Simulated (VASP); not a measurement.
# GaP (F-43m) in VASP: a series of runs

Runs on GaP. Level: PBEsol. Tasks: single point.

Everything below comes from runs of VASP 6.6.1. Logs are shortened: lines on timing, memory, paths and dates and some standing lists are left out, and cuts for length are marked.

### 1 The cell of the first run

It takes space group F-43m (No. 216, cubic). The conventional cell has a = 5.439 Å, b = 5.439 Å, c = 5.439 Å, α = 90.00°, β = 90.00°, γ = 90.00°. Within 3.1 Å of Ga (site symmetry -43m) lie 4 P at 2.36 Å. Within 3.1 Å of P (site symmetry -43m) lie 4 Ga at 2.36 Å.

### 2 Single point, PBEsol

Input file INCAR:

```
PREC = Accurate ; ENCUT = 520
EDIFF = 1E-7 ; ISMEAR = 0
SIGMA = 0.01 ; LREAL = F
LASPH = T ; NELM = 60
ALGO = Normal ; ISIF = 2
LWAVE = F ; LCHARG = F
GGA = PS ; NBANDS = 46
```

Input file KPOINTS:

```
Automatic mesh
0
Gamma
  6 6 6
```

Input file POSCAR:

```
GaP
1.0
    5.4386988192      0.0000000000      0.0000000000
    0.0000000000     -5.4386988192      0.0000000000
    0.0000000000      0.0000000000     -5.4386988192
Ga P
4 4
Direct
    0.0000000000      1.0000000000      1.0000000000
    0.5000000000      0.5000000000      1.0000000000
    0.5000000000      1.0000000000      0.5000000000
    0.0000000000      0.5000000000      0.5000000000
    0.2500000000      0.2500000000      0.2500000000
    0.7500000000      0.7500000000      0.2500000000
    0.7500000000      0.2500000000      0.7500000000
    0.2500000000      0.7500000000      0.7500000000
```

Potentials or basis: VASP PAW PBE potentials, release 64 (Ga_d, P).

Launch:

```
cat potpaw_PBE.64/Ga_d/POTCAR potpaw_PBE.64/P/POTCAR > POTCAR
mpirun -np 1 vasp_std > vasp.out
```

OUTCAR:

```text
PREC = Accurate
   ENCUT = 520
   EDIFF = 1E-7
   ISMEAR = 0
   LREAL = F
   LASPH = T
   NELM = 60
   ISIF = 2
   GGA = PS

 ion  position               nearest neighbor table
   1  0.000  0.000  0.000-   5 2.36   6 2.36   7 2.36   8 2.36
   2  0.500  0.500  0.000-   5 2.36   6 2.36   7 2.36   8 2.36
   3  0.500  0.000  0.500-   5 2.36   6 2.36   7 2.36   8 2.36
   4  0.000  0.500  0.500-   5 2.36   6 2.36   7 2.36   8 2.36
   5  0.250  0.250  0.250-   1 2.36   2 2.36   3 2.36   4 2.36
   6  0.750  0.750  0.250-   1 2.36   2 2.36   3 2.36   4 2.36
   7  0.750  0.250  0.750-   1 2.36   2 2.36   3 2.36   4 2.36
   8  0.250  0.750  0.750-   1 2.36   2 2.36   3 2.36   4 2.36

  LATTYP: Found a simple cubic cell.
 ALAT       =     5.4386988192

  Lattice vectors:

 A1 = (   5.4386988192,   0.0000000000,   0.0000000000)
 A2 = (   0.0000000000,  -5.4386988192,   0.0000000000)
 A3 = (   0.0000000000,   0.0000000000,  -5.4386988192)

Analysis of symmetry for initial positions (statically):
=====================================================================
 Subroutine PRICEL returns following result:

  LATTYP: Found a face centered cubic cell.
 ALAT       =     5.4386988192

  Lattice vectors:

 A1 = (   2.7193494096,   2.7193494096,   0.0000000000)
 A2 = (   2.7193494096,   0.0000000000,  -2.7193494096)
 A3 = (   0.0000000000,   2.7193494096,  -2.7193494096)

   4 primitive cells build up your supercell.

 Routine SETGRP: Setting up the symmetry group for a
 simple cubic supercell.

 Subroutine GETGRP returns: Found 24 space group operations
 (whereof 24 operations were pure point group operations)
 out of a pool of 48 trial point group operations.

The static configuration has the point symmetry T_d .

Analysis of symmetry for dynamics (positions and initial velocities):
=====================================================================
 Subroutine PRICEL returns following result:

  LATTYP: Found a face centered cubic cell.
 ALAT       =     5.4386988192

  Lattice vectors:

 A1 = (   2.7193494096,   2.7193494096,   0.0000000000)
 A2 = (   2.7193494096,   0.0000000000,  -2.7193494096)
 A3 = (   0.0000000000,   2.7193494096,  -2.7193494096)

   4 primitive cells build up your supercell.

 Routine SETGRP: Setting up the symmetry group for a
 simple cubic supercell.

 Subroutine GETGRP returns: Found 24 space group operations
 (whereof 24 operations were pure point group operations)
 out of a pool of 48 trial point group operations.

The dynamic configuration has the point symmetry T_d .

 Subroutine INISYM returns: Found 24 space group operations
 (whereof 24 operations are pure point group operations),
 and found     4 'primitive' translations

----------------------------------------------------------------------------------------

                                     Primitive cell

  volume of cell :      40.2184

  direct lattice vectors                    reciprocal lattice vectors
     2.719349410  2.719349410  0.000000000     0.183867508  0.183867508  0.183867508
     2.719349410  0.000000000 -2.719349410     0.183867508 -0.183867508 -0.183867508
     0.000000000  2.719349410 -2.719349410    -0.183867508  0.183867508 -0.183867508

  length of vectors
     3.845740816  3.845740816  3.845740816     0.318467866  0.318467866  0.318467866

  position of ions in fractional coordinates (direct lattice)
     0.000000000  0.000000000  0.000000000
     0.750000000  0.750000000  0.750000000

  ion indices of the primitive-cell ions
   primitive index   ion index
                 1           1
                 2           5

----------------------------------------------------------------------------------------

 KPOINTS: Automatic mesh

Automatic generation of k-mesh.
 Grid dimensions read from file:
 generate k-points for:    6    6    6

 Generating k-lattice:

  Cartesian coordinates                     Fractional coordinates (reciprocal lattice)
     0.030644585  0.000000000  0.000000000     0.166666667  0.000000000  0.000000000
     0.000000000 -0.030644585  0.000000000     0.000000000  0.166666667  0.000000000
     0.000000000  0.000000000 -0.030644585     0.000000000  0.000000000  0.166666667

  Length of vectors
     0.030644585  0.030644585  0.030644585

  Shift w.r.t. Gamma in fractional coordinates (k-lattice)
     0.000000000  0.000000000  0.000000000

 Subroutine IBZKPT returns following result:
 ===========================================

 Found     20 irreducible k-points:

 Following reciprocal coordinates:
            Coordinates               Weight
  0.000000  0.000000  0.000000      1.000000
  0.166667  0.000000  0.000000      6.000000
  0.333333  0.000000  0.000000      6.000000
  0.500000  0.000000  0.000000      3.000000
  0.166667  0.166667  0.000000     12.000000
  0.333333  0.166667  0.000000     24.000000
[... 12 lines left out ...]
  0.500000  0.500000  0.333333      6.000000
  0.500000  0.500000  0.500000      1.000000
   k-points           NKPTS =     20   k-points in BZ     NKDIM =     20   number of bands    NBANDS=     46
   number of dos      NEDOS =    301   number of ions     NIONS =      8
   total plane-waves  NPLWV =  64000
   dimension x,y,z NGX =    40 NGY =   40 NGZ =   40
   dimension x,y,z NGXF=    80 NGYF=   80 NGZF=   80
   ions per type =               4   4
   NGX,Y,Z   is equivalent  to a cutoff of  12.23, 12.23, 12.23 a.u.
   NGXF,Y,Z  is equivalent  to a cutoff of  24.45, 24.45, 24.45 a.u.
 SYSTEM =  unknown system
   PREC   = accura    normal or accurate (medium, high low for compatibility)
   ISTART =      0    job   : 0-new  1-cont  2-samecut
   ICHARG =      2    charge: 1-file 2-atom 10-const
   ISPIN  =      1    spin polarized calculation?
   LNONCOLLINEAR =      F non collinear calculations
   LSORBIT =      F    spin-orbit coupling
   LASPH  =      T    aspherical Exc in radial PAW
   ENCUT  =  520.0 eV  38.22 Ry    6.18 a.u.  10.11 10.11 10.11*2*pi/ulx,y,z
   NELM   =     60;   NELMIN=  2; NELMDL= -5     # of ELM steps
   EDIFF  = 0.1E-06   stopping-criterion for ELM
   LREAL  =      F    real-space projection
   EDIFFG = 0.1E-05   stopping-criterion for IOM
   NSW    =      0    number of steps for IOM
   IBRION =     -1    ionic relax: 0-MD 1-quasi-New 2-CG
   NFREE  =      0    steps in history (QN), initial steepest desc. (CG)
   ISIF   =      2    stress and relaxation
   ISYM   =      2    0-nonsym 1-usesym 2-fastsym
   POTIM  = 0.5000    time-step for ionic-motion
   TEBEG  =    0.0;   TEEND  =   0.0 temperature during run
   PSTRESS=    0.0 pullay stress
   NELECT =      72.0000    total number of electrons
   NUPDOWN=      -1.0000    fix difference up-down
   EMIN   =  10.00;   EMAX   =-10.00  energy-range for DOS
   EFERMI =   0.00;   METHOD = LEGACY
   ISMEAR =     0;   SIGMA  =   0.01  broadening in eV -4-tet -1-fermi 0-gaus
   EFERMI_NEDOS =   21; number of points for ismear=-14 and -15
   IALGO  =     38    algorithm
   IMIX   =      4    mixing-type and parameters
     AMIX     =   0.40;   BMIX     =  1.00
     AMIX_MAG =   1.60;   BMIX_MAG =  1.00
  volume/ion in A,a.u.               =      20.11       135.70
  Fermi-wavevector in a.u.,A,eV,Ry     =   1.252249  2.366407 21.335667  1.568127
  Thomas-Fermi vector in A             =   2.386158
   LORBIT       =      0    0 simple, 1 ext, 2 COOP (PROOUT), +10 PAW based schemes
   GGA     = PS    functional components
   LHFCALC =     F    Hartree Fock is set to
   AEXX    =    0.0000 exact exchange contribution
   IVDW    =     0    specifies the selected vdW correction
   LEPSILON=     F    determine dielectric tensor
   LRPA    =     F    only Hartree local field effects (RPA)
 non-spin polarized calculation
 Gauss-broadening in eV      SIGMA  =   0.01
  energy-cutoff  :      520.00
  volume of cell :      160.87
 maximum number of plane-waves:      4385
   NGX = 21   NGY = 21   NGZ = 21

 number of electron      72.0000106 magnetization

 Free energy of the ion-electron system (eV)
  ---------------------------------------------------
  ext. energy  EPLUGINS =         0.00000000
  ---------------------------------------------------
  free energy    TOTEN  =       -39.69502948 eV

  energy without entropy =      -39.69502948  energy(sigma->0) =      -39.69502948

 E-fermi :   4.7334     XC(G=0): -10.0512

 val. band max:        4.6339342794   @ k =   0.0000   0.0000   0.0000
 cond. band min:       6.0922898175   @ k =   0.1667   0.0000   0.0000
 fundamental gap:      1.4583555381
 Fermi energy:         4.7334399711

 k-point     1 :       0.0000    0.0000    0.0000
  band No.  band energies     occupation
      1     -10.0378      2.00000
      2     -10.0378      2.00000
      3     -10.0378      2.00000
      4      -9.9167      2.00000
      5      -9.9167      2.00000
      6      -9.9167      2.00000
[... 38 lines left out ...]
     45       8.4599      0.00000
     46       8.4599      0.00000

 k-point     2 :       0.1667    0.0000    0.0000
  band No.  band energies     occupation
      1     -10.0333      2.00000
      2     -10.0333      2.00000
      3     -10.0315      2.00000
      4      -9.9279      2.00000
      5      -9.9124      2.00000
      6      -9.9124      2.00000
[... 38 lines left out ...]
     45       8.9288      0.00000
     46       8.9288      0.00000

 k-point     3 :       0.3333    0.0000    0.0000
  band No.  band energies     occupation
      1     -10.0235      2.00000
      2     -10.0235      2.00000
      3     -10.0134      2.00000
      4      -9.9549      2.00000
      5      -9.9005      2.00000
      6      -9.9005      2.00000
[... 822 lines left out ...]
     45       9.4966      0.00000
     46       9.4966      0.00000

 k-point    20 :       0.5000    0.5000    0.5000
  band No.  band energies     occupation
      1     -10.0015      2.00000
      2     -10.0015      2.00000
      3     -10.0015      2.00000
      4     -10.0015      2.00000
      5      -9.8912      2.00000
      6      -9.8912      2.00000
[... 38 lines left out ...]
     45       9.2839      0.00000
     46       9.2839      0.00000

------------------------ aborting loop because EDIFF is reached ----------------------------------------

  FORCE on cell =-STRESS in cart. coord.  units (eV):
  Direction    XX          YY          ZZ          XY          YZ          ZX
  --------------------------------------------------------------------------------------
  -------------------------------------------------------------------------------------
  Total       -0.0833734     -0.0833734     -0.0833734     -0.0000000     -0.0000000     -0.0000000
  in kB       -0.8303340     -0.8303340     -0.8303340     -0.0000000     -0.0000000     -0.0000000
  external PRESSURE =      -0.8303340 kB  Pullay stress =       0.0000000 kB

 VOLUME and BASIS-vectors are now :
 -----------------------------------------------------------------------------
  energy-cutoff  :      520.00
  volume of cell :      160.87
      direct lattice vectors                 reciprocal lattice vectors
     5.438698819  0.000000000  0.000000000     0.183867508  0.000000000  0.000000000
     0.000000000 -5.438698819  0.000000000     0.000000000 -0.183867508  0.000000000
     0.000000000  0.000000000 -5.438698819     0.000000000  0.000000000 -0.183867508

 POSITION                                       TOTAL-FORCE (eV/Angst)
 -----------------------------------------------------------------------------------
      0.00000      0.00000      0.00000        -0.000000     -0.000000     -0.000000
      2.71935     -2.71935      0.00000         0.000000     -0.000000     -0.000000
      2.71935      0.00000     -2.71935        -0.000000      0.000000     -0.000000
      0.00000     -2.71935     -2.71935         0.000000      0.000000     -0.000000
      1.35967     -1.35967     -1.35967         0.000000     -0.000000      0.000000
      4.07902     -4.07902     -1.35967         0.000000     -0.000000      0.000000
      4.07902     -1.35967     -4.07902         0.000000     -0.000000      0.000000
      1.35967     -4.07902     -4.07902         0.000000     -0.000000      0.000000
 -----------------------------------------------------------------------------------
    total drift:                               -0.000000      0.000000      0.000000

  FREE ENERGIE OF THE ION-ELECTRON SYSTEM (eV)
  ---------------------------------------------------
  free  energy   TOTEN  =       -39.6950294821 eV

  energy  without entropy=      -39.6950294821  energy(sigma->0) =      -39.69502948
```

Run time: 87 s. Hardware: 1 thread of Intel Xeon 6975P-C (Granite Rapids), shared host; peak memory 0.3 GiB.

What came out:

| Property | Result |
| --- | --- |
| Free energy | -39.6950 eV |
| Pressure | -0.1 GPa |
| Band gap on the k mesh | 1.46 eV |

Levels at points of the mesh, in eV from the valence-band top:
```
           k point  band 33  band 34  band 35  band 36  band 37  band 38  band 39  band 40
(0.00, 0.00, 0.00)    -2.74     0.00     0.00     0.00     1.50     1.50     1.50     1.71
(0.50, 0.00, 0.00)    -1.72    -1.72    -1.72    -1.72     2.07     2.07     3.64     3.64
(0.50, 0.50, 0.00)    -1.23    -1.23    -1.23    -1.23     3.10     3.10     3.10     3.10
(0.50, 0.50, 0.50)    -1.14    -1.14    -1.14    -1.14     1.61     1.61     1.61     1.61
```

Caveat: the PAW data sets were made with another functional, which shifts forces and pressure a little. A k mesh can miss the band edges.

### 3 Single point, PBEsol

Input file INCAR:

```
PREC = Accurate
ENCUT = 500
EDIFF = 1E-6
ISMEAR = 0
SIGMA = 0.1
LREAL = F
LASPH = T
NELM = 120
ALGO = Normal
ISIF = 2
LWAVE = F
LCHARG = T
GGA = PS
LELF = T
LVHAR = T
NBANDS = 16
GGA_COMPAT = F
```

Input file KPOINTS:

```
regular mesh
0
Gamma
  6 6 6
```

Input file POSCAR:

```
GaP
1.0
    0.0000000000      2.7808916448      2.7808916448
    2.7808916448      0.0000000000      2.7808916448
    2.7808916448      2.7808916448      0.0000000000
Ga P
1 1
Direct
    0.0000000000      0.0000000000      0.0000000000
    0.2500000000      0.2500000000      0.2500000000
```

Potentials or basis: VASP PAW PBE potentials, release 64 (Ga_d, P).

Launch:

```
cat potpaw_PBE.64/Ga_d/POTCAR potpaw_PBE.64/P/POTCAR > POTCAR
mpirun -np 1 vasp_std > vasp.out
```

Run time: 14 s. Hardware: 1 thread of Intel Xeon Platinum 8488C (Sapphire Rapids), shared host; peak memory 0.16 GiB.

The run converged. Its results:

* Free energy: -9.8603 eV
* Pressure: -5.0 GPa
* Band gap on the k mesh: 1.26 eV, direct

Levels at points of the mesh, in eV from the valence-band top:
```tsv
k point	band 5	band 6	band 7	band 8	band 9	band 10	band 11	band 12	band 13	band 14
(0.00, 0.00, 0.00)	-14.37	-12.08	0.00	0.00	0.00	1.26	3.83	3.83	3.83	8.30
(0.50, 0.00, 0.00)	-14.37	-10.19	-6.37	-1.04	-1.04	1.40	4.65	4.65	7.96	10.31
(0.50, 0.50, 0.00)	-14.36	-9.35	-6.54	-2.51	-2.51	1.63	1.76	10.09	10.09	10.54
```

Caveat: the PAW data sets were made with another functional, which shifts forces and pressure a little.
